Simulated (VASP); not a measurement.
# Sn8O in VASP: single point with PBEsol

Aim: the single point of Sn8O with PBEsol.

Program: VASP 6.6.1. These are calculated values, not measurements. Logs are shortened: lines on timing, memory, paths and dates and some standing lists are left out, and cuts for length are marked.

## (1) The cell of the first run

The cell holds a slab with vacuum, 9 atoms: a = 4.626 Å, b = 6.542 Å, c = 25.938 Å, α = 90.00°, β = 90.00°, γ = 90.00°.

## (2) Single point, PBEsol

Input file INCAR:

```
ALGO     = Normal         # electronic algorithm
DIPOL    = 0.5 0.5 0.474
EDIFF    = 1E-7           # SCF threshold, eV
ENCUT    = 520            # plane-wave cutoff, eV
GGA      = PS             # functional
IDIPOL   = 3            
ISIF     = 2              # what is computed and relaxed
ISMEAR   = 0              # smearing method
LASPH    = True           # aspherical terms in the spheres
LCHARG   = False          # write CHGCAR
LDIPOL   = True         
LREAL    = False          # projectors in reciprocal space
LWAVE    = False          # write WAVECAR
NBANDS   = 69             # bands
NELM     = 80             # most SCF steps
PREC     = Accurate       # precision mode
SIGMA    = 0.1            # smearing width, eV
```

Input file KPOINTS:

```
k-points
0
Gamma
  6 5 1
```

Input file POSCAR:

```
Sn8O
1.0
    4.6255804186      0.0000000000      0.0000000000
    0.0000000000      6.5415585618      0.0000000000
    0.0000000000      0.0000000000     25.9383706279
Sn O
8 1
Direct
    0.5000000000      0.0000000000      0.3276998437
    0.0000000000      0.2500000000      0.3276998437
    0.0000000000      0.5000000000      0.4168646660
    0.5000000000      0.7500000000      0.4168646660
    0.5000000000     -0.0008212281      0.5077593930
    0.0000000000      0.2508212281      0.5077593930
    0.0000000000      0.5006201598      0.5966396219
    0.5000000000      0.7493798402      0.5966396219
    0.1666666667      1.0006201598      0.5645731190
```

Potentials or basis: VASP PAW PBE potentials, release 64 (Sn_d, O).

Launch:

```sh
$ cat potpaw_PBE.64/Sn_d/POTCAR potpaw_PBE.64/O/POTCAR > POTCAR
$ mpirun -np 1 vasp_std > vasp.out
```

OUTCAR:

```text
EDIFF = 1E-7
   ENCUT = 520
   GGA = PS
   ISIF = 2
   ISMEAR = 0
   LASPH = True
   LREAL = False
   NELM = 80
   PREC = Accurate

 ion  position               nearest neighbor table
   1  0.500  0.000  0.328-   4 2.83   2 2.83   2 2.83
   2  0.000  0.250  0.328-   3 2.83   1 2.83   1 2.83
   3  0.000  0.500  0.417-   2 2.83   4 2.83   4 2.83   6 2.87
   4  0.500  0.750  0.417-   1 2.83   3 2.83   3 2.83   5 2.87
   5  0.500  0.999  0.508-   9 2.13   8 2.83   6 2.84   6 2.84   4 2.87
   6  0.000  0.251  0.508-   9 2.33   7 2.83   5 2.84   5 2.84   3 2.87
   7  0.000  0.501  0.597-   6 2.83   8 2.83   8 2.83
   8  0.500  0.749  0.597-   9 2.40   5 2.83   7 2.83   7 2.83
   9  0.167  0.001  0.565-   5 2.13   6 2.33   8 2.40

  LATTYP: Found a simple orthorhombic cell.
 ALAT       =     4.6255804186
 B/A-ratio  =     1.4142135624
 C/A-ratio  =     5.6075926220

  Lattice vectors:

 A1 = (   4.6255804186,   0.0000000000,   0.0000000000)
 A2 = (   0.0000000000,   6.5415585618,   0.0000000000)
 A3 = (   0.0000000000,   0.0000000000,  25.9383706279)

Analysis of symmetry for initial positions (statically):
=====================================================================
 Subroutine PRICEL returns:
 Original cell was already a primitive cell.

 Routine SETGRP: Setting up the symmetry group for a
 simple orthorhombic supercell.

 Subroutine GETGRP returns: Found  1 space group operations
 (whereof  1 operations were pure point group operations)
 out of a pool of  8 trial point group operations.

The static configuration has the point symmetry C_1 .

Analysis of symmetry for dynamics (positions and initial velocities):
=====================================================================
 Subroutine PRICEL returns:
 Original cell was already a primitive cell.

 Routine SETGRP: Setting up the symmetry group for a
 simple orthorhombic supercell.

 Subroutine GETGRP returns: Found  1 space group operations
 (whereof  1 operations were pure point group operations)
 out of a pool of  8 trial point group operations.

The dynamic configuration has the point symmetry C_1 .

 Subroutine INISYM returns: Found  1 space group operations
 (whereof  1 operations are pure point group operations),
 and found     1 'primitive' translations

----------------------------------------------------------------------------------------

                                     Primitive cell

  volume of cell :     784.8563

  direct lattice vectors                    reciprocal lattice vectors
     4.625580419  0.000000000  0.000000000     0.216189085  0.000000000  0.000000000
     0.000000000  6.541558562  0.000000000     0.000000000  0.152868768  0.000000000
     0.000000000  0.000000000 25.938370628     0.000000000  0.000000000  0.038552923

  length of vectors
     4.625580419  6.541558562 25.938370628     0.216189085  0.152868768  0.038552923

  position of ions in fractional coordinates (direct lattice)
     0.500000000  0.000000000  0.327699844
     0.000000000  0.250000000  0.327699844
     0.000000000  0.500000000  0.416864666
     0.500000000  0.750000000  0.416864666
     0.500000000  0.999178772  0.507759393
     0.000000000  0.250821228  0.507759393
     0.000000000  0.500620160  0.596639622
     0.500000000  0.749379840  0.596639622
     0.166666667  0.000620160  0.564573119

  ion indices of the primitive-cell ions
   primitive index   ion index
                 1           1
                 2           2
                 3           3
                 4           4
                 5           5
                 6           6
                 7           7
                 8           8
                 9           9

----------------------------------------------------------------------------------------

 KPOINTS: k-points

Automatic generation of k-mesh.
 Grid dimensions read from file:
 generate k-points for:    6    5    1

 Generating k-lattice:

  Cartesian coordinates                     Fractional coordinates (reciprocal lattice)
     0.036031514  0.000000000  0.000000000     0.166666667  0.000000000  0.000000000
     0.000000000  0.030573754  0.000000000     0.000000000  0.200000000  0.000000000
     0.000000000  0.000000000  0.038552923     0.000000000  0.000000000  1.000000000

  Length of vectors
     0.036031514  0.030573754  0.038552923

  Shift w.r.t. Gamma in fractional coordinates (k-lattice)
     0.000000000  0.000000000  0.000000000

 Subroutine IBZKPT returns following result:
 ===========================================

 Found     16 irreducible k-points:

 Following reciprocal coordinates:
            Coordinates               Weight
  0.000000  0.000000  0.000000      1.000000
  0.166667  0.000000  0.000000      2.000000
  0.333333  0.000000  0.000000      2.000000
  0.500000  0.000000  0.000000      1.000000
  0.000000  0.200000  0.000000      2.000000
  0.166667  0.200000  0.000000      2.000000
[... 8 lines left out ...]
  0.333333 -0.400000  0.000000      2.000000
  0.500000  0.400000  0.000000      2.000000
   k-points           NKPTS =     16   k-points in BZ     NKDIM =     16   number of bands    NBANDS=     69
   number of dos      NEDOS =    301   number of ions     NIONS =      9
   total plane-waves  NPLWV = 352800
   dimension x,y,z NGX =    36 NGY =   50 NGZ =  196
   dimension x,y,z NGXF=    72 NGYF=  100 NGZF=  392
   ions per type =               8   1
   NGX,Y,Z   is equivalent  to a cutoff of  12.94, 12.71, 12.56 a.u.
   NGXF,Y,Z  is equivalent  to a cutoff of  25.88, 25.41, 25.12 a.u.
 SYSTEM =  unknown system
   PREC   = accura    normal or accurate (medium, high low for compatibility)
   ISTART =      0    job   : 0-new  1-cont  2-samecut
   ICHARG =      2    charge: 1-file 2-atom 10-const
   ISPIN  =      1    spin polarized calculation?
   LNONCOLLINEAR =      F non collinear calculations
   LSORBIT =      F    spin-orbit coupling
   LASPH  =      T    aspherical Exc in radial PAW
   ENCUT  =  520.0 eV  38.22 Ry    6.18 a.u.   8.60 12.16 48.23*2*pi/ulx,y,z
   NELM   =     80;   NELMIN=  2; NELMDL= -5     # of ELM steps
   EDIFF  = 0.1E-06   stopping-criterion for ELM
   LREAL  =      F    real-space projection
   EDIFFG = 0.1E-05   stopping-criterion for IOM
   NSW    =      0    number of steps for IOM
   IBRION =     -1    ionic relax: 0-MD 1-quasi-New 2-CG
   NFREE  =      0    steps in history (QN), initial steepest desc. (CG)
   ISIF   =      2    stress and relaxation
   ISYM   =      2    0-nonsym 1-usesym 2-fastsym
   POTIM  = 0.5000    time-step for ionic-motion
   TEBEG  =    0.0;   TEEND  =   0.0 temperature during run
   PSTRESS=    0.0 pullay stress
   NELECT =     118.0000    total number of electrons
   NUPDOWN=      -1.0000    fix difference up-down
   EMIN   =  10.00;   EMAX   =-10.00  energy-range for DOS
   EFERMI =   0.00;   METHOD = LEGACY
   ISMEAR =     0;   SIGMA  =   0.10  broadening in eV -4-tet -1-fermi 0-gaus
   EFERMI_NEDOS =   21; number of points for ismear=-14 and -15
   IALGO  =     38    algorithm
   IMIX   =      4    mixing-type and parameters
     AMIX     =   0.40;   BMIX     =  1.00
     AMIX_MAG =   1.60;   BMIX_MAG =  1.00
  volume/ion in A,a.u.               =      87.21       588.50
  Fermi-wavevector in a.u.,A,eV,Ry     =   0.870507  1.645019 10.310249  0.757782
  Thomas-Fermi vector in A             =   1.989482
   LORBIT       =      0    0 simple, 1 ext, 2 COOP (PROOUT), +10 PAW based schemes
   GGA     = PS    functional components
   LHFCALC =     F    Hartree Fock is set to
   AEXX    =    0.0000 exact exchange contribution
   IVDW    =     0    specifies the selected vdW correction
   LEPSILON=     F    determine dielectric tensor
   LRPA    =     F    only Hartree local field effects (RPA)
 non-spin polarized calculation
 Gauss-broadening in eV      SIGMA  =   0.10
  energy-cutoff  :      520.00
  volume of cell :      784.86
 maximum number of plane-waves:     21178
 NGX is ok and might be reduce to    36

 dipolmoment           0.000000      0.000000      0.129716 electrons x Angstroem

 number of electron     117.9999955 magnetization

 dipolmoment           0.000000      0.000000     -0.021261 electrons x Angstroem

 Free energy of the ion-electron system (eV)
  ---------------------------------------------------
  ext. energy  EPLUGINS =         0.00000000
  ---------------------------------------------------
  free energy    TOTEN  =       -36.48326011 eV

  energy without entropy =      -36.45228927  energy(sigma->0) =      -36.46777469

 E-fermi :  -0.9401     XC(G=0):  -3.8182

 val. band max:       -0.9541847432   @ k =   0.0000   0.0000   0.0000
 cond. band min:      -0.9189913954   @ k =   0.1667   0.4000   0.0000
 fundamental gap:      0.0351933478
 Fermi energy:        -0.9401217371

 k-point     1 :       0.0000    0.0000    0.0000
  band No.  band energies     occupation
      1     -22.5552      2.00000
      2     -22.5011      2.00000
      3     -22.4797      2.00000
      4     -22.4406      2.00000
      5     -22.4110      2.00000
      6     -22.3886      2.00000
[... 61 lines left out ...]
     68       2.1013      0.00000
     69       2.7938      0.00000

 k-point     2 :       0.1667    0.0000    0.0000
  band No.  band energies     occupation
      1     -22.5576      2.00000
      2     -22.5049      2.00000
      3     -22.4820      2.00000
      4     -22.4393      2.00000
      5     -22.4212      2.00000
      6     -22.3823      2.00000
[... 61 lines left out ...]
     68       2.1896      0.00000
     69       2.3511      0.00000

 k-point     3 :       0.3333    0.0000    0.0000
  band No.  band energies     occupation
      1     -22.5585      2.00000
      2     -22.5113      2.00000
      3     -22.4767      2.00000
      4     -22.4374      2.00000
      5     -22.4319      2.00000
      6     -22.3849      2.00000
[... 925 lines left out ...]
     68       3.0750      0.00000
     69       3.1616      0.00000

 k-point    16 :       0.5000    0.4000    0.0000
  band No.  band energies     occupation
      1     -22.5633      2.00000
      2     -22.5145      2.00000
      3     -22.4682      2.00000
      4     -22.4549      2.00000
      5     -22.4018      2.00000
      6     -22.3820      2.00000
[... 61 lines left out ...]
     68       3.0017      0.00000
     69       3.3742      0.00000

------------------------ aborting loop because EDIFF is reached ----------------------------------------

 vacuum level on the upper side and lower side of the slab       (xc-potential included)        -0.123         0.000

  FORCE on cell =-STRESS in cart. coord.  units (eV):
  Direction    XX          YY          ZZ          XY          YZ          ZX
  --------------------------------------------------------------------------------------
  -------------------------------------------------------------------------------------
  Total        1.0915991     -0.6326425      1.5483960      0.5694082     -0.2890667      0.0295595
  in kB        2.2283510     -1.2914536      3.1608397      1.1623693     -0.5900904      0.0603418
  external PRESSURE =       1.3659124 kB  Pullay stress =       0.0000000 kB

 VOLUME and BASIS-vectors are now :
 -----------------------------------------------------------------------------
  energy-cutoff  :      520.00
  volume of cell :      784.86
      direct lattice vectors                 reciprocal lattice vectors
     4.625580419  0.000000000  0.000000000     0.216189085  0.000000000  0.000000000
     0.000000000  6.541558562  0.000000000     0.000000000  0.152868768  0.000000000
     0.000000000  0.000000000 25.938370628     0.000000000  0.000000000  0.038552923

 POSITION                                       TOTAL-FORCE (eV/Angst)
 -----------------------------------------------------------------------------------
      2.31279      0.00000      8.50000        -0.003263      0.124514     -0.017295
      0.00000      1.63539      8.50000         0.012998     -0.062353     -0.017986
      0.00000      3.27078     10.81279         0.037023      0.000611     -0.273470
      2.31279      4.90617     10.81279        -0.125716      0.031733      0.003654
      2.31279      6.53619     13.17045        -0.014315     -0.058982     -0.486118
      0.00000      1.64076     13.17045        -0.082979     -0.070397      0.394082
      0.00000      3.27484     15.47586         0.147480     -0.049295      0.198389
      2.31279      4.90211     15.47586        -0.620453      0.080891      0.154716
      0.77093      0.00406     14.64411         0.649225      0.003278      0.044027
 -----------------------------------------------------------------------------------
    total drift:                                0.000016      0.000080     -0.000637

  FREE ENERGIE OF THE ION-ELECTRON SYSTEM (eV)
  ---------------------------------------------------
  free  energy   TOTEN  =       -36.4832601068 eV

  energy  without entropy=      -36.4522892658  energy(sigma->0) =      -36.46777469

 vacuum level on the upper side and lower side of the slab         3.280         3.405
```

Wall time 57 min (1 thread of Intel Xeon 8259CL, shared host); peak memory 1.1 GiB.

Results:

| Item | Value |
| --- | --- |
| Free energy | -36.4833 eV |
| Largest force | 0.651 eV/Å |
| Band gap on the k mesh | zero (bands 59 and 60 overlap by 0.15 eV) |

Forces on the atoms (eV/Å):
```
Sn  -0.003  0.125 -0.017
Sn   0.013 -0.062 -0.018
Sn   0.037  0.001 -0.273
Sn  -0.126  0.032  0.004
Sn  -0.014 -0.059 -0.486
Sn  -0.083 -0.070  0.394
Sn   0.147 -0.049  0.198
Sn  -0.620  0.081  0.155
O    0.649  0.003  0.044
```

Levels at points of the mesh, in eV from the Fermi level:
```csv
k point,band 57,band 58,band 59,band 60,band 61,band 62
"(0.00, 0.00, 0.00)",-0.69,-0.29,-0.01,0.64,0.97,1.31
"(0.50, 0.00, 0.00)",-0.77,-0.44,-0.28,0.04,0.20,0.55
```

Caveat: the PAW data sets were made with another functional, which shifts forces and pressure a little; spin-orbit coupling is left out, which moves the levels of the heavy elements.

The gap in the log of VASP goes by the Fermi energy; the results here count the filled bands.